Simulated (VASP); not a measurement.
# InP in VASP: further runs

Aim: see how the results for InP move with the level of theory and the settings. Levels: r2SCAN, PBE. Tasks: single point.

Program: VASP 6.6.1. These are calculated values, not measurements. Logs are shortened: lines on timing, memory, paths and dates and some standing lists are left out, and cuts for length are marked.

## (1) The cell of the first run

The structure is orthorhombic, space group Imm2 (No. 44). The conventional cell has a = 4.113 Å, b = 4.241 Å, c = 5.908 Å, α = 90.00°, β = 90.00°, γ = 90.00°. Within 3.4 Å of In (site symmetry mm2) lie 4 P at 2.55 to 2.57 Å. P (site symmetry mm2) has 4 In at 2.55 to 2.57 Å within 3.4 Å.

## (2) Single point, r2SCAN (shear xy strain +3.1%)

POSCAR

```
InP
1.0
    0.0451933442      2.9538133435      2.9538133435
    2.9538133435      0.0451933442      2.9538133435
    2.9990066877      2.9990066877      0.0000000000
In P
1 1
Direct
    0.0025243361      0.0025243361     -0.0025243361
    0.2474756639      0.2474756639      0.2525243361
```

INCAR.step1

```
PREC = Accurate ; ENCUT = 520
ISMEAR = 0 ; SIGMA = 0.01
LREAL = False ; LASPH = True
NELM = 60 ; NBANDS = 16
GGA = PE ; ALGO = Normal
EDIFF = 1E-4 ; LWAVE = True
LCHARG = False
```

INCAR.step2

```
PREC = Accurate ; ENCUT = 520
EDIFF = 1E-6 ; ISMEAR = 0
SIGMA = 0.01 ; LREAL = False
LASPH = True ; NELM = 60
ALGO = Normal ; ISIF = 2
LWAVE = False ; LCHARG = False
METAGGA = R2SCAN ; LMIXTAU = True
NBANDS = 16 ; ISTART = 1
```

KPOINTS

```
Automatic mesh
0
Gamma
  8 8 8
```

Potentials or basis: VASP PAW PBE potentials, release 64 (In_d, P).

Started as:

```sh
cat potpaw_PBE.64/In_d/POTCAR potpaw_PBE.64/P/POTCAR > POTCAR
cp INCAR.step1 INCAR
mpirun -np 1 vasp_std > vasp.out
cp INCAR.step2 INCAR
mpirun -np 1 vasp_std > vasp.out
```

OUTCAR:

```text
PREC = Accurate
   ENCUT = 520
   EDIFF = 1E-6
   ISMEAR = 0
   LREAL = False
   LASPH = True
   NELM = 60
   ISIF = 2
   METAGGA = R2SCAN
   ISTART = 1

 ion  position               nearest neighbor table
   1  0.003  0.003  0.997-   2 2.55   2 2.55   2 2.57   2 2.57
   2  0.247  0.247  0.253-   1 2.55   1 2.55   1 2.57   1 2.57

  LATTYP: Found a body centered orthorhombic cell.
 ALAT       =     4.1134098508
 B/A-ratio  =     1.0310754545
 C/A-ratio  =     1.4361872270

  Lattice vectors:

 A1 = (   2.9538133435,   0.0451933442,  -2.9538133435)
 A2 = (  -2.9538133435,  -0.0451933442,  -2.9538133435)
 A3 = (   0.0451933442,   2.9538133435,   2.9538133435)

Analysis of symmetry for initial positions (statically):
=====================================================================
 Subroutine PRICEL returns:
 Original cell was already a primitive cell.

 Routine SETGRP: Setting up the symmetry group for a
 body centered orthorhombic supercell.

 Subroutine GETGRP returns: Found  4 space group operations
 (whereof  4 operations were pure point group operations)
 out of a pool of  8 trial point group operations.

The static configuration has the point symmetry C_2v.

Analysis of symmetry for dynamics (positions and initial velocities):
=====================================================================
 Subroutine PRICEL returns:
 Original cell was already a primitive cell.

 Routine SETGRP: Setting up the symmetry group for a
 body centered orthorhombic supercell.

 Subroutine GETGRP returns: Found  4 space group operations
 (whereof  4 operations were pure point group operations)
 out of a pool of  8 trial point group operations.

The dynamic configuration has the point symmetry C_2v.

 Subroutine INISYM returns: Found  4 space group operations
 (whereof  4 operations are pure point group operations),
 and found     1 'primitive' translations

----------------------------------------------------------------------------------------

                                     Primitive cell

  volume of cell :      51.5321

  direct lattice vectors                    reciprocal lattice vectors
     0.045193344  2.953813343  2.953813343    -0.171902827  0.171902827  0.169272714
     2.953813343  0.045193344  2.953813343     0.171902827 -0.171902827  0.169272714
     2.999006688  2.999006688  0.000000000     0.166721869  0.166721869 -0.169272714

  length of vectors
     4.177567351  4.177567351  4.241235931     0.296233717  0.296233717  0.290250951

  position of ions in fractional coordinates (direct lattice)
     0.002524336  0.002524336  0.997475664
     0.247475664  0.247475664  0.252524336

  ion indices of the primitive-cell ions
   primitive index   ion index
                 1           1
                 2           2

----------------------------------------------------------------------------------------

 KPOINTS: Automatic mesh

Automatic generation of k-mesh.
 Grid dimensions read from file:
 generate k-points for:    8    8    8

 Generating k-lattice:

  Cartesian coordinates                     Fractional coordinates (reciprocal lattice)
    -0.021487853  0.021487853  0.021159089     0.125000000 -0.000000000  0.000000000
     0.021487853 -0.021487853  0.021159089    -0.000000000  0.125000000  0.000000000
     0.020840234  0.020840234 -0.021159089    -0.000000000 -0.000000000  0.125000000

  Length of vectors
     0.037029215  0.037029215  0.036281369

  Shift w.r.t. Gamma in fractional coordinates (k-lattice)
     0.000000000  0.000000000  0.000000000

 Subroutine IBZKPT returns following result:
 ===========================================

 Found     95 irreducible k-points:

 Following reciprocal coordinates:
            Coordinates               Weight
  0.000000  0.000000  0.000000      1.000000
  0.125000  0.000000  0.000000      4.000000
  0.250000  0.000000  0.000000      4.000000
  0.375000  0.000000  0.000000      4.000000
  0.500000  0.000000  0.000000      2.000000
  0.125000  0.125000  0.000000      2.000000
[... 16 lines left out ...]
  0.125000  0.000000  0.125000      4.000000
  0.250000  0.000000  0.125000      8.000000
 [... further k-points ...]
   k-points           NKPTS =     95   k-points in BZ     NKDIM =     95   number of bands    NBANDS=     16
   number of dos      NEDOS =    301   number of ions     NIONS =      2
   total plane-waves  NPLWV =  32768
   dimension x,y,z NGX =    32 NGY =   32 NGZ =   32
   dimension x,y,z NGXF=    64 NGYF=   64 NGZF=   64
   ions per type =               1   1
   NGX,Y,Z   is equivalent  to a cutoff of  12.73, 12.73, 12.54 a.u.
   NGXF,Y,Z  is equivalent  to a cutoff of  25.47, 25.47, 25.09 a.u.
 SYSTEM =  unknown system
   PREC   = accura    normal or accurate (medium, high low for compatibility)
   ISTART =      1    job   : 0-new  1-cont  2-samecut
   ICHARG =      0    charge: 1-file 2-atom 10-const
   ISPIN  =      1    spin polarized calculation?
   LNONCOLLINEAR =      F non collinear calculations
   LSORBIT =      F    spin-orbit coupling
   LASPH  =      T    aspherical Exc in radial PAW
   ENCUT  =  520.0 eV  38.22 Ry    6.18 a.u.   7.77  7.77  7.89*2*pi/ulx,y,z
   NELM   =     60;   NELMIN=  2; NELMDL=  0     # of ELM steps
   EDIFF  = 0.1E-05   stopping-criterion for ELM
   LREAL  =      F    real-space projection
   EDIFFG = 0.1E-04   stopping-criterion for IOM
   NSW    =      0    number of steps for IOM
   IBRION =     -1    ionic relax: 0-MD 1-quasi-New 2-CG
   NFREE  =      0    steps in history (QN), initial steepest desc. (CG)
   ISIF   =      2    stress and relaxation
   ISYM   =      2    0-nonsym 1-usesym 2-fastsym
   POTIM  = 0.5000    time-step for ionic-motion
   TEBEG  =    0.0;   TEEND  =   0.0 temperature during run
   PSTRESS=    0.0 pullay stress
   NELECT =      18.0000    total number of electrons
   NUPDOWN=      -1.0000    fix difference up-down
   EMIN   =  10.00;   EMAX   =-10.00  energy-range for DOS
   EFERMI =   0.00;   METHOD = LEGACY
   ISMEAR =     0;   SIGMA  =   0.01  broadening in eV -4-tet -1-fermi 0-gaus
   EFERMI_NEDOS =   21; number of points for ismear=-14 and -15
   IALGO  =     38    algorithm
   IMIX   =      4    mixing-type and parameters
     AMIX     =   0.40;   BMIX     =  1.00
     AMIX_MAG =   1.60;   BMIX_MAG =  1.00
  volume/ion in A,a.u.               =      25.77       173.88
  Fermi-wavevector in a.u.,A,eV,Ry     =   1.152939  2.178740 18.085809  1.329269
  Thomas-Fermi vector in A             =   2.289587
   LORBIT       =      0    0 simple, 1 ext, 2 COOP (PROOUT), +10 PAW based schemes
   METAGGA = R2SCAN    functional components
   LHFCALC =     F    Hartree Fock is set to
   AEXX    =    0.0000 exact exchange contribution
   IVDW    =     0    specifies the selected vdW correction
   LEPSILON=     F    determine dielectric tensor
   LRPA    =     F    only Hartree local field effects (RPA)
 non-spin polarized calculation
 Gauss-broadening in eV      SIGMA  =   0.01
  energy-cutoff  :      520.00
  volume of cell :       51.53
 maximum number of plane-waves:      1403
   NGX = 15   NGY = 15   NGZ = 15

 number of electron      18.0000003 magnetization

 Free energy of the ion-electron system (eV)
  ---------------------------------------------------
  ext. energy  EPLUGINS =         0.00000000
  ---------------------------------------------------
  free energy    TOTEN  =       -32.29035515 eV

  energy without entropy =      -32.29035515  energy(sigma->0) =      -32.29035515

 E-fermi :   4.9277     XC(G=0):  -9.7720

 val. band max:        4.8601988013   @ k =   0.0000   0.0000   0.0000
 cond. band min:       5.7687998116   @ k =   0.0000   0.0000   0.0000
 fundamental gap:      0.9086010102
 Fermi energy:         4.9276541298

 k-point     1 :       0.0000    0.0000    0.0000
  band No.  band energies     occupation
      1      -9.8572      2.00000
      2      -9.8559      2.00000
      3      -9.8532      2.00000
      4      -9.6893      2.00000
      5      -9.6888      2.00000
      6      -7.0788      2.00000
[... 8 lines left out ...]
     15      14.6379      0.00000
     16      14.6509      0.00000

 k-point     2 :       0.1250    0.0000    0.0000
  band No.  band energies     occupation
      1      -9.8778      2.00000
      2      -9.8481      2.00000
      3      -9.8454      2.00000
      4      -9.6891      2.00000
      5      -9.6889      2.00000
      6      -6.8924      2.00000
[... 8 lines left out ...]
     15      14.0014      0.00000
     16      14.5827      0.00000

 k-point     3 :       0.2500    0.0000    0.0000
  band No.  band energies     occupation
      1      -9.9254      2.00000
      2      -9.8309      2.00000
      3      -9.8285      2.00000
      4      -9.6875      2.00000
      5      -9.6855      2.00000
      6      -6.3740      2.00000
[... 8 lines left out ...]
     15      13.8521      0.00000
     16      14.2829      0.00000

 k-point     4 :       0.3750    0.0000    0.0000
  band No.  band energies     occupation
      1      -9.9696      2.00000
      2      -9.8176      2.00000
      3      -9.8153      2.00000
      4      -9.6818      2.00000
      5      -9.6779      2.00000
      6      -5.6857      2.00000
[... 8 lines left out ...]
     15      14.5931      0.00000
     16      14.9402      0.00000
[... 324 lines left out ...]
 k-point    22 :       0.0000    0.0000    0.1250
  band No.  band energies     occupation
      1      -9.8728      2.00000
      2      -9.8501      2.00000
      3      -9.8477      2.00000
      4      -9.6894      2.00000
      5      -9.6883      2.00000
      6      -6.9021      2.00000
[... 8 lines left out ...]
     15      14.0816      0.00000
     16      14.5550      0.00000

 k-point    23 :       0.1250    0.0000    0.1250
  band No.  band energies     occupation
      1      -9.8894      2.00000
      2      -9.8410      2.00000
      3      -9.8403      2.00000
      4      -9.6947      2.00000
      5      -9.6841      2.00000
      6      -6.8373      2.00000
[... 8 lines left out ...]
     15      14.7918      0.00000
     16      14.9793      0.00000

 k-point    24 :       0.2500    0.0000    0.1250
  band No.  band energies     occupation
      1      -9.9293      2.00000
      2      -9.8252      2.00000
      3      -9.8226      2.00000
      4      -9.6992      2.00000
      5      -9.6787      2.00000
      6      -6.4265      2.00000
[... 8 lines left out ...]
     15      14.6750      0.00000
     16      15.5423      0.00000

 [... further k-points ...]
[... 5 lines left out ...]
  --------------------------------------------------------------------------------------
  -------------------------------------------------------------------------------------
  Total       -0.0418415     -0.0418415     -0.0521278     -0.4551595      0.0000000      0.0000000
  in kB       -1.3008909     -1.3008909     -1.6206981    -14.1513127      0.0000000      0.0000000
  external PRESSURE =      -1.4074933 kB  Pullay stress =       0.0000000 kB

 VOLUME and BASIS-vectors are now :
 -----------------------------------------------------------------------------
  energy-cutoff  :      520.00
  volume of cell :       51.53
      direct lattice vectors                 reciprocal lattice vectors
     0.045193344  2.953813343  2.953813343    -0.171902827  0.171902827  0.169272714
     2.953813343  0.045193344  2.953813343     0.171902827 -0.171902827  0.169272714
     2.999006688  2.999006688  0.000000000     0.166721869  0.166721869 -0.169272714

 POSITION                                       TOTAL-FORCE (eV/Angst)
 -----------------------------------------------------------------------------------
      2.99901      2.99901      0.01491         0.000000      0.000000     -0.002348
      1.49950      1.49950      1.46199        -0.000000     -0.000000      0.002348
 -----------------------------------------------------------------------------------
    total drift:                                0.000003      0.000003     -0.000459

  FREE ENERGIE OF THE ION-ELECTRON SYSTEM (eV)
  ---------------------------------------------------
  free  energy   TOTEN  =       -32.2903551543 eV

  energy  without entropy=      -32.2903551543  energy(sigma->0) =      -32.29035515
```

It took 5.3 min on 1 thread of AMD EPYC 7R13, shared host; peak memory 0.21 GiB.

What came out:

```
Free energy            : -32.2904 eV
Pressure               : -0.1 GPa
Band gap on the k mesh : 0.91 eV, direct
```

Forces on the atoms (eV/Å):
```
In   0.000  0.000 -0.002
P    0.000  0.000  0.002
```

Levels at points of the mesh, in eV from the valence-band top:
```tsv
k point	band 5	band 6	band 7	band 8	band 9	band 10	band 11	band 12	band 13	band 14
(0.00, 0.00, 0.00)	-14.55	-11.94	-0.20	-0.11	0.00	0.91	4.18	4.36	4.51	8.90
(0.50, 0.00, 0.00)	-14.53	-10.16	-5.82	-1.18	-1.09	1.56	4.96	5.00	7.36	9.90
(0.50, 0.50, 0.00)	-14.51	-9.56	-5.88	-2.59	-2.27	1.84	2.55	9.62	10.01	10.09
(0.00, 0.00, 0.50)	-14.54	-10.27	-5.90	-1.07	-0.96	1.83	5.11	5.16	7.40	9.84
(0.50, 0.00, 0.50)	-14.51	-9.56	-5.87	-2.43	-2.43	1.94	2.44	9.47	10.00	10.18
```

Caveat: the cell differs from its parent crystal (shear xy strain +3.1%); the PAW data sets were made with another functional, which shifts forces and pressure a little; spin-orbit coupling is left out, which moves the levels of the heavy elements.

## (3) Single point, PBE

INCAR

```
SYSTEM = InP
ALGO = Normal ; EDIFF = 1E-6
ENCUT = 500 ; GGA = PE
GGA_COMPAT = .FALSE. ; ISIF = 2
ISMEAR = 0 ; LASPH = .TRUE.
LCHARG = .TRUE. ; LELF = .TRUE.
LREAL = .FALSE. ; LVHAR = .TRUE.
LWAVE = .FALSE. ; NBANDS = 16
NELM = 120 ; PREC = Accurate
SIGMA = 0.01
```

KPOINTS

```
k-points
0
G
  4 4 4
  0 0 0
```

POSCAR

```
InP
1.0
    0.0000000000      2.9538133435      2.9538133435
    2.9538133435      0.0000000000      2.9538133435
    2.9538133435      2.9538133435      0.0000000000
In P
1 1
Direct
    0.0000000000      0.0000000000      0.0000000000
    0.2500000000      0.2500000000      0.2500000000
```

Potentials or basis: VASP PAW PBE potentials, release 64 (In_d, P).

Started as:

```sh
cat potpaw_PBE.64/In_d/POTCAR potpaw_PBE.64/P/POTCAR > POTCAR
mpirun -np 1 vasp_std > vasp.out
```

Wall time 20 s (1 thread of AMD EPYC 7R13, shared host); peak memory 0.13 GiB.

Results (log left out):

```yaml
Free_energy: -8.2921 eV
Pressure: 1.8 GPa
Band_gap_on_the_k_mesh: 0.57 eV, direct
```

Levels at points of the mesh, in eV from the valence-band top:
```
           k point  band 5  band 6  band 7  band 8  band 9  band 10  band 11  band 12  band 13  band 14
(0.00, 0.00, 0.00)  -14.05  -11.36    0.00    0.00    0.00     0.57     4.06     4.06     4.06     8.45
(0.50, 0.00, 0.00)  -14.04   -9.71   -5.63   -0.94   -0.94     1.42     4.78     4.78     7.04     9.37
(0.50, 0.50, 0.00)  -14.02   -9.08   -5.67   -2.25   -2.25     1.78     2.25     9.07     9.42     9.42
```

Caveat: the k points lie up to 0.46 Å⁻¹ apart; spin-orbit coupling is left out, which moves the levels of the heavy elements. As with any semilocal functional, this PBE gap is likely too small.

## (4) Single point, PBE (uniaxial z strain +1.4%)

INCAR

```
SYSTEM = InP
ALGO     = Normal         ! electronic algorithm
EDIFF    = 1E-6           ! SCF threshold, eV
ENCUT    = 500            ! plane-wave cutoff, eV
GGA      = PE             ! functional
GGA_COMPAT= .False.      
ISIF     = 2              ! what is computed and relaxed
ISMEAR   = 0              ! smearing method
LASPH    = .True.         ! aspherical terms in the spheres
LCHARG   = .True.         ! write CHGCAR
LELF     = .True.         ! ELF
LREAL    = .False.        ! projectors in reciprocal space
LVHAR    = .True.       
LWAVE    = .False.        ! write WAVECAR
NBANDS   = 16             ! bands
NELM     = 120            ! most SCF steps
PREC     = Accurate       ! precision mode
SIGMA    = 0.01           ! smearing width, eV
```

KPOINTS

```
k-points
0
Gamma
  4 4 4
  0 0 0
```

POSCAR

```
InP
1.0
    0.0000000000      2.9538133435      2.9939852050
    2.9538133435      0.0000000000      2.9939852050
    2.9538133435      2.9538133435      0.0000000000
In P
1 1
Direct
    0.0000000000      0.0000000000      0.0000000000
    0.2500000000      0.2500000000      0.2500000000
```

Started as:

```sh
cat potpaw_PBE.64/In_d/POTCAR potpaw_PBE.64/P/POTCAR > POTCAR
mpirun -np 1 vasp_std > vasp.out
```

Run time: 29 s. Hardware: 1 thread of AMD EPYC 7R13, shared host; peak memory 0.14 GiB.

Results (log left out):

| Property | Result |
| --- | --- |
| Free energy | -8.2972 eV |
| Pressure | 0.9 GPa |
| Band gap on the k mesh | 0.47 eV, direct |

Stress tensor (GPa, compression positive):
```
1.07 0.00 0.00
0.00 1.07 0.00
0.00 0.00 0.48
```

Levels at points of the mesh, in eV from the valence-band top:
| k point | band 7 | band 8 | band 9 | band 10 | band 11 | band 12 |
| --- | --- | --- | --- | --- | --- | --- |
| (0.00, 0.00, 0.00) | -0.06 | 0.00 | 0.00 | 0.47 | 4.03 | 4.03 |
| (0.50, 0.00, 0.00) | -5.58 | -0.99 | -0.90 | 1.37 | 4.71 | 4.80 |
| (0.50, 0.50, 0.00) | -5.69 | -2.18 | -2.18 | 1.82 | 2.30 | 8.88 |
| (0.50, 0.00, 0.50) | -5.61 | -2.26 | -2.25 | 1.75 | 2.19 | 9.01 |

Caveat: the k points lie up to 0.46 Å⁻¹ apart; the cell differs from its parent crystal (uniaxial z strain +1.4%); spin-orbit coupling is left out, which moves the levels of the heavy elements.

(Continued in part 2 of 2.)
